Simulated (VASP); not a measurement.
Ga16Sb16H (a cell with a defect): single point with PBE

The system is Ga16Sb16H (a cell with a defect).

```
Ga Sb H
1.0
    -6.13261    6.13261   -6.13261
     6.13261    6.13261    6.13261
     6.13261   -6.13261   -6.13261
Ga Sb H
16 16 1
Cartesian
  -0.1050 0.1190 0.1416
  6.0860 -3.1455 -2.9432
  6.3452 0.1090 -0.1637
  6.0073 3.0453 3.1325
  3.0296 -2.9565 -5.9993
  2.9683 -0.0579 -2.9125
  3.0673 3.1260 0.1702
  3.1705 6.2273 2.9146
  0.1231 0.1544 -6.2241
  0.0118 3.0031 -2.8923
  -0.0488 6.2157 0.1739
  5.9836 3.0925 -2.9382
  -3.1946 3.1174 -6.1887
  -2.9446 5.8737 -3.2312
  3.0764 3.0617 -6.1894
  2.8458 5.9893 -3.0326
  1.2993 -1.4599 -1.4421
  1.5871 1.5337 1.6549
  7.8175 -1.4968 -1.7458
  7.6133 1.6347 1.5908
  -1.6572 1.6273 -1.4478
  4.5986 -1.4759 -4.4333
  4.4843 1.5634 -1.4169
  4.7743 4.7266 1.4272
  1.5563 -1.5307 -7.7213
  1.6130 1.6074 -4.5495
  1.3977 4.5992 -1.3334
  1.4680 7.8625 1.6038
  -1.7119 1.4704 -7.7180
  -1.0060 4.2267 -5.0765
  -1.6035 7.5395 -1.5898
  4.5024 4.6322 -4.5814
  -0.0764 3.1068 -6.0899
```

| Item | Value |
| --- | --- |
| Program | VASP 6.6.1 |
| Task | single point |
| Functional | PBE |
| Potentials or basis | VASP PAW PBE potentials, release 64 (Ga_d, Sb, H) |
| Cutoff | 400 eV |
| k mesh | 1 × 1 × 1 |
| Occupations | fermi-dirac, width 0.01 eV |
| Spin | no spin polarisation |
| Dipole correction | no |
| Charge | 1 |
| Further INCAR settings | LREAL = Auto; ALGO = Normal; EDIFF = 1e-06; NBANDS = 166; NELECT = 288.0 |

```yaml
Largest_force: 0.074 eV/Å
```

Forces on the atoms (eV/Å):
```
Ga  -0.007  0.007 -0.006
Ga  -0.001  0.008 -0.011
Ga  -0.011  0.004 -0.004
Ga  -0.007  0.011 -0.013
Ga  -0.003  0.002 -0.008
Ga  -0.002  0.010 -0.009
Ga  -0.005 -0.001  0.001
Ga  -0.002  0.012  0.001
Ga  -0.010  0.000 -0.004
Ga   0.002  0.010 -0.010
Ga  -0.006  0.004 -0.006
Ga  -0.006  0.010 -0.013
Ga  -0.003  0.009 -0.005
Ga   0.006 -0.003 -0.012
Ga  -0.002  0.002 -0.001
Ga   0.001  0.011 -0.006
Sb  -0.005 -0.006  0.012
Sb   0.006 -0.007  0.010
Sb   0.002 -0.005  0.000
Sb   0.008 -0.011  0.006
Sb  -0.007 -0.020  0.008
Sb  -0.001  0.000  0.019
Sb   0.002 -0.006 -0.001
Sb   0.019 -0.007  0.002
Sb  -0.004  0.002  0.001
Sb   0.005  0.001  0.013
Sb   0.004  0.001  0.010
Sb   0.008 -0.006  0.015
Sb   0.004 -0.004  0.007
Sb  -0.025  0.042  0.035
Sb  -0.004 -0.009 -0.001
Sb   0.003 -0.008  0.006
H    0.039 -0.050 -0.038
```

Levels at points of the mesh, in eV from the Fermi level:
```csv
k point,band 142,band 143,band 144,band 145,band 146,band 147
"(0.00, 0.00, 0.00)",-0.70,-0.19,-0.05,0.05,0.36,0.83
```

Run time: 4.8 min on 1 thread of Intel(R) Xeon(R) Platinum 8488C (Sapphire Rapids) (shared host), peak memory 0.67 GiB.

Caveat: the k points lie up to 0.72 Å⁻¹ apart; the cell carries a net charge on a neutralising background, which shifts energy and pressure; the cell is charged against a uniform background, so pressure and absolute levels hang on convention; spin-orbit coupling is left out, which moves the levels of the heavy elements.
